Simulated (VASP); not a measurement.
Write the native input for VASP 6.6.1 that does the following.

```
Task                   : single point
Functional             : PBE
Potentials or basis    : VASP PAW PBE potentials, release 64 (O, Li_sv)
Cutoff                 : 650 eV
k mesh                 : 8 × 6 × 1
Occupations            : gaussian, width 0.03 eV
Spin                   : no spin polarisation
Dipole correction      : yes
Further INCAR settings : ALGO = Normal; EDIFF = 1e-06; NBANDS = 58; NELMDL = -8
```

The structure of Li2O lies in POSCAR:

```
Li2O
1.0
    3.2703608551      0.0000000000      0.0000000000
    0.0000000000      4.6249886658      0.0000000000
    0.0000000000      0.0000000000     23.8111091086
O Li
7 14
Direct
    0.0000000000      0.0000000000      0.2939804260
    0.5000000000      0.5000000000      0.3626515061
    0.0000000000      0.0000000000      0.4313268087
    0.5000000000      0.5000000000      0.4999978887
    0.0000000000      0.0000000000      0.5686731913
    0.5000000000      0.5000000000      0.6373442714
    0.0000000000      0.0000000000      0.7060195740
    0.5000000000      0.2500000000      0.2939804260
    0.5000000000      0.7500000000      0.2939804260
    0.0000000000      0.7500000000      0.3626515061
    0.0000000000      0.2500000000      0.3626515061
    0.5000000000      0.2500000000      0.4313268087
    0.5000000000      0.7500000000      0.4313268087
    0.0000000000      0.7500000000      0.4999978887
    0.0000000000      0.2500000000      0.4999978887
    0.5000000000      0.2500000000      0.5686731913
    0.5000000000      0.7500000000      0.5686731913
    0.0000000000      0.7500000000      0.6373442714
    0.0000000000      0.2500000000      0.6373442714
    0.5000000000      0.2500000000      0.7060195740
    0.5000000000      0.7500000000      0.7060195740
```

One way to write it, as run:

INCAR

```
PREC = Accurate ; ENCUT = 650
EDIFF = 1E-6 ; ISMEAR = 0
SIGMA = 0.03 ; LREAL = False
LASPH = True ; NELM = 120
ALGO = Normal ; ISIF = 2
LWAVE = False ; LCHARG = True
LDIPOL = True ; IDIPOL = 3
DIPOL = 0.5 0.5 0.500 ; GGA = PE
LELF = True ; LVHAR = True
LVACPOTAV = True ; NBANDS = 58
GGA_COMPAT = False ; NELMDL = -8
```

KPOINTS

```
regular mesh
0
Gamma
  8 6 1
```

Potentials or basis: VASP PAW PBE potentials, release 64 (O, Li_sv).

Run with:

```sh
$ cat potpaw_PBE.64/O/POTCAR potpaw_PBE.64/Li_sv/POTCAR > POTCAR
$ mpirun -np 1 vasp_std > vasp.out
```

Results of the run:

| Item | Value |
| --- | --- |
| Largest force | 1.119 eV/Å |
| Band gap on the k mesh | 3.24 eV |

Run time: 24 min on 1 thread of Intel(R) Xeon(R) Platinum 8259CL CPU @ 2.50GHz (Skylake/Cascade Lake) (shared host), peak memory 0.75 GiB.
